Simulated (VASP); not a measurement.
# GaPH2 in VASP: a series of runs, part 2 of 2

VASP 6.6.1.

## 4. Single point, PBE+D3(BJ)

This run uses another cell than the first one.

INCAR reads:

```
PREC = Accurate ; ENCUT = 400
EDIFF = 1E-6 ; ISMEAR = 0
SIGMA = 0.02 ; LREAL = False
LASPH = True ; NELM = 120
ALGO = Normal ; ISIF = 2
LWAVE = False ; LCHARG = True
LDIPOL = True ; IDIPOL = 3
DIPOL = 0.5 0.5 0.501 ; GGA = PE
IVDW = 12 ; LELF = True
LVHAR = True ; LVACPOTAV = True
NBANDS = 18 ; GGA_COMPAT = False
NELMDL = -8
```

KPOINTS reads:

```
Automatic mesh
0
Gamma
  9 9 1
```

POSCAR reads:

```
GaPH2
1.0
    3.7230000000      0.0000000000      0.0000000000
   -1.8615000000      3.2242125783      0.0000000000
    0.0000000000      0.0000000000     32.0000000000
Ga P H
1 1 2
Direct
    0.3333333333      0.6666666667      0.5120813133
    0.6666666667      0.3333333333      0.4882631852
    0.3333333333      0.6666666667      0.5594608616
    0.6666666667      0.3333333333      0.4449921116
```

Potentials or basis: VASP PAW PBE potentials, release 64 (Ga_d, P, H).

The run is started by

```console
cat potpaw_PBE.64/Ga_d/POTCAR potpaw_PBE.64/P/POTCAR potpaw_PBE.64/H/POTCAR > POTCAR
mpirun -np 1 vasp_std > vasp.out
```

OUTCAR:

```text
PREC = Accurate
   ENCUT = 400
   EDIFF = 1E-6
   ISMEAR = 0
   LREAL = False
   LASPH = True
   NELM = 120
   ISIF = 2
   GGA = PE
   IVDW = 12
   NELMDL = -8
 IVDW          = 12

 ion  position               nearest neighbor table
   1  0.333  0.667  0.512-   3 1.52   2 2.28   2 2.28   2 2.28
   2  0.667  0.333  0.488-   4 1.38   1 2.28   1 2.28   1 2.28
   3  0.333  0.667  0.559-   1 1.52
   4  0.667  0.333  0.445-   2 1.38

  LATTYP: Found a hexagonal cell.
 ALAT       =     3.7230000000
 C/A-ratio  =     8.5952189095

  Lattice vectors:
[... 441 lines left out ...]
  --------------------------------------------------------------------------------------
  -------------------------------------------------------------------------------------
  Total       2.59909     2.59909     2.40673     0.00000     0.00000     0.00000
  in kB      10.84090    10.84090    10.03856     0.00000     0.00000     0.00000
  external pressure =       10.57 kB  Pullay stress =        0.00 kB

 VOLUME and BASIS-vectors are now :
 -----------------------------------------------------------------------------
  energy-cutoff  :      400.00
  volume of cell :      384.12
      direct lattice vectors                 reciprocal lattice vectors
     3.723000000  0.000000000  0.000000000     0.268600591  0.155076623  0.000000000
    -1.861500000  3.224212578  0.000000000     0.000000000  0.310153247  0.000000000
     0.000000000  0.000000000 32.000000000     0.000000000  0.000000000  0.031250000

 POSITION                                       TOTAL-FORCE (eV/Angst)
 -----------------------------------------------------------------------------------
     -0.00000      2.14948     16.38660         0.000000     -0.000000      0.161304
      1.86150      1.07474     15.62442        -0.000000      0.000000      0.048199
     -0.00000      2.14948     17.90275        -0.000000      0.000000      0.585546
      1.86150      1.07474     14.23975        -0.000000      0.000000     -0.795049
 -----------------------------------------------------------------------------------
    total drift:                                0.000000     -0.000001     -0.000886

  FREE ENERGIE OF THE ION-ELECTRON SYSTEM (eV)
  ---------------------------------------------------
  free  energy   TOTEN  =       -15.6580615365 eV

  energy  without entropy=      -15.6580615365  energy(sigma->0) =      -15.65806154

 vacuum level on the upper side and lower side of the slab         1.956         0.189
```

stdout:

```text
POSCAR found type information on POSCAR GaP H
 POSCAR found :  3 types and       4 ions
 scaLAPACK will be used
 LDA part: xc-table for (Slater+PW92), standard interpolation
 POSCAR, INCAR and KPOINTS ok, starting setup
 FFT: planning ... GRIDC
 FFT: planning ... GRID_SOFT
 FFT: planning ... GRID
 WAVECAR not read
 entering main loop
 -----------------------------------------------------------------------------
|                                                                             |
|           W    W    AA    RRRRR   N    N  II  N    N   GGGG   !!!           |
|           W    W   A  A   R    R  NN   N  II  NN   N  G    G  !!!           |
|           W    W  A    A  R    R  N N  N  II  N N  N  G       !!!           |
|           W WW W  AAAAAA  RRRRR   N  N N  II  N  N N  G  GGG   !            |
|           WW  WW  A    A  R   R   N   NN  II  N   NN  G    G                |
|           W    W  A    A  R    R  N    N  II  N    N   GGGG   !!!           |
|                                                                             |
|     Did not find any points to average over, which means that no vacuum     |
|     field-free region was found. Please increase the size of  your cell     |
|     in the dimension of the dipole correction to obtain accurate            |
|     workfunction values.                                                    |
|                                                                             |
 -----------------------------------------------------------------------------
```

Run time: 59 s. Hardware: 1 thread of Intel Xeon 6975P-C (Granite Rapids), shared host; peak memory 0.37 GiB.

What came out:

| Item | Value |
| --- | --- |
| Free energy | -15.6581 eV |
| Largest force | 0.795 eV/Å |
| Band gap on the k mesh | 2.90 eV |
| Dispersion energy per atom | -0.099 eV |

Forces in eV/Å, atoms in the order of the input:
```
Ga   0.000  0.000  0.161
P    0.000  0.000  0.048
H    0.000  0.000  0.586
H    0.000  0.000 -0.795
```

## 5. Single point, PBE+D3(BJ)

This run uses another cell than the first one.

INCAR reads:

```
  ALGO = Normal
  DIPOL = 0.5 0.5 0.501
  EDIFF = 1E-6
  ENCUT = 400
  GGA = PE
  GGA_COMPAT = False
  IDIPOL = 3
  ISIF = 2
  ISMEAR = 0
  IVDW = 12
  LASPH = True
  LCHARG = False
  LDIPOL = True
  LREAL = False
  LWAVE = False
  NBANDS = 18
  NELM = 120
  NELMDL = -8
  PREC = Accurate
  SIGMA = 0.02
```

KPOINTS reads:

```
k-points
0
Gamma
  9 9 1
```

POSCAR reads:

```
GaPH2
1.0
    3.7230000000      0.0000000000      0.0000000000
   -1.8615000000      3.2242125783      0.0000000000
    0.0000000000      0.0000000000     32.0000000000
Ga P H
1 1 2
Direct
    0.3333333333      0.6666666667      0.5126086259
    0.6666666667      0.3333333333      0.4875160361
    0.3333333333      0.6666666667      0.5625233616
    0.6666666667      0.3333333333      0.4419296116
```

The run is started by

```console
cat potpaw_PBE.64/Ga_d/POTCAR potpaw_PBE.64/P/POTCAR potpaw_PBE.64/H/POTCAR > POTCAR
mpirun -np 1 vasp_std > vasp.out
```

Wall time 62 s (1 thread of Intel Xeon 6975P-C (Granite Rapids), shared host); peak memory 0.37 GiB.

It converged, with:

| Quantity | Value |
| --- | --- |
| Free energy | -15.6777 eV |
| Largest force | 1.038 eV/Å |
| Band gap on the k mesh | 2.98 eV |
| Dispersion energy per atom | -0.098 eV |

Forces in eV/Å, atoms in the order of the input:
```
Ga   0.000  0.000  0.891
P    0.000  0.000 -1.038
H    0.000  0.000 -0.564
H    0.000  0.000  0.710
```

Levels at points of the mesh, in eV from the valence-band top:
```tsv
k point	band 7	band 8	band 9	band 10	band 11	band 12	band 13	band 14
(0.00, 0.00, 0.00)	-6.23	-2.27	0.00	0.00	2.98	3.28	4.37	4.86
```

## 6. Single point, PBE+D3(BJ)

This run uses another cell than the first one.

INCAR reads:

```
ALGO = Normal
DIPOL = 0.5 0.5 0.501
EDIFF = 1E-6
ENCUT = 400
GGA = PE
GGA_COMPAT = False
IDIPOL = 3
ISIF = 2
ISMEAR = 0
IVDW = 12
LASPH = True
LCHARG = False
LDIPOL = True
LREAL = False
LWAVE = False
NBANDS = 18
NELM = 120
NELMDL = -8
PREC = Accurate
SIGMA = 0.02
```

KPOINTS is that of step 5.

POSCAR reads:

```
GaPH2
1.0
    3.7230000000      0.0000000000      0.0000000000
   -1.8615000000      3.2242125783      0.0000000000
    0.0000000000      0.0000000000     32.0000000000
Ga P H
1 1 2
Direct
    0.3333333333      0.6666666667      0.5131332481
    0.6666666667      0.3333333333      0.4867726990
    0.3333333333      0.6666666667      0.5655702366
    0.6666666667      0.3333333333      0.4388827366
```

Potentials or basis: VASP PAW PBE potentials, release 64 (Ga_d, P, H).

The run is started by

```console
cat potpaw_PBE.64/Ga_d/POTCAR potpaw_PBE.64/P/POTCAR potpaw_PBE.64/H/POTCAR > POTCAR
mpirun -np 1 vasp_std > vasp.out
```

Run time: 63 s. Hardware: 1 thread of Intel Xeon 6975P-C (Granite Rapids), shared host; peak memory 0.37 GiB.

Results (log left out):

```
Free energy                : -15.5105 eV
Largest force              : 1.740 eV/Å
Band gap on the k mesh     : 2.90 eV
Dispersion energy per atom : -0.097 eV
```

Forces on the atoms (eV/Å):
```
Ga   0.000  0.000  1.286
P    0.000  0.000 -1.669
H    0.000  0.000 -1.358
H    0.000  0.000  1.740
```

Levels at points of the mesh, in eV from the valence-band top:
| k point | band 8 | band 9 | band 10 | band 11 | band 12 | band 13 |
| --- | --- | --- | --- | --- | --- | --- |
| (0.00, 0.00, 0.00) | -2.35 | 0.00 | 0.00 | 2.90 | 3.05 | 4.29 |

## 7. Single point, PBE+D3(BJ)

This run uses another cell than the first one.

INCAR reads:

```
  PREC = Accurate
  ENCUT = 400
  EDIFF = 1E-6
  ISMEAR = 0
  SIGMA = 0.02
  LREAL = F
  LASPH = T
  NELM = 120
  ALGO = Normal
  ISIF = 2
  LWAVE = F
  LCHARG = T
  LDIPOL = T
  IDIPOL = 3
  DIPOL = 0.5 0.5 0.501
  GGA = PE
  IVDW = 12
  LELF = T
  LVHAR = T
  LVACPOTAV = T
  NBANDS = 18
  GGA_COMPAT = F
  NELMDL = -8
```

KPOINTS reads:

```
regular mesh
0
Gamma
  9 9 1
```

POSCAR reads:

```
GaPH2
1.0
    3.7230000000      0.0000000000      0.0000000000
   -1.8615000000      3.2242125783      0.0000000000
    0.0000000000      0.0000000000     32.0000000000
Ga P H
1 1 2
Direct
    0.3333333333      0.6666666667      0.5118176570
    0.6666666667      0.3333333333      0.4886367597
    0.3333333333      0.6666666667      0.5579296116
    0.6666666667      0.3333333333      0.4465233616
```

The run is started by

```console
cat potpaw_PBE.64/Ga_d/POTCAR potpaw_PBE.64/P/POTCAR potpaw_PBE.64/H/POTCAR > POTCAR
mpirun -np 1 vasp_std > vasp.out
```

It took 64 s on 1 thread of Intel Xeon 6975P-C (Granite Rapids), shared host; peak memory 0.37 GiB.

Results (log left out):

- Free energy: -15.5552 eV
- Largest force: 1.775 eV/Å
- Band gap on the k mesh: 2.85 eV
- Dispersion energy per atom: -0.100 eV

Forces on the atoms (eV/Å):
```
Ga   0.000  0.000 -0.364
P    0.000  0.000  0.811
H    0.000  0.000  1.328
H    0.000  0.000 -1.775
```

Levels at points of the mesh, in eV from the valence-band top:
| k point | band 7 | band 8 | band 9 | band 10 | band 11 | band 12 | band 13 | band 14 |
| --- | --- | --- | --- | --- | --- | --- | --- | --- |
| (0.00, 0.00, 0.00) | -6.46 | -2.11 | 0.00 | 0.00 | 2.85 | 3.69 | 4.50 | 5.10 |

## 8. The runs side by side

| cell | gap on the mesh (eV) | largest force (eV/Å) |
| --- | --- | --- |
| a = 3.645, b = 3.645, c = 32.000 Å, angles 90.0, 90.0, 120.0°, 4 atoms, atomic positions A | 2.84 | 1.74 |
| a = 3.723, b = 3.723, c = 32.000 Å, angles 90.0, 90.0, 120.0°, 4 atoms, atomic positions B | 2.81 | 2.93 |
| a = 3.723, b = 3.723, c = 32.000 Å, angles 90.0, 90.0, 120.0°, 4 atoms, atomic positions C | 2.90 | 0.80 |
| a = 3.723, b = 3.723, c = 32.000 Å, angles 90.0, 90.0, 120.0°, 4 atoms, atomic positions D | 2.98 | 1.04 |
| a = 3.723, b = 3.723, c = 32.000 Å, angles 90.0, 90.0, 120.0°, 4 atoms, atomic positions E | 2.90 | 1.74 |
| a = 3.723, b = 3.723, c = 32.000 Å, angles 90.0, 90.0, 120.0°, 4 atoms, atomic positions F | 2.85 | 1.78 |

Alike in all rows: task single point; level PBE+D3(BJ); potentials or basis VASP PAW PBE potentials, release 64 (Ga_d, P, H); no spin polarisation; k mesh 9 × 9 × 1; cutoff (eV) 400; smearing gaussian 0.02 eV.

Total energies depend on the potentials used, so only differences within one code and one set of settings carry meaning.
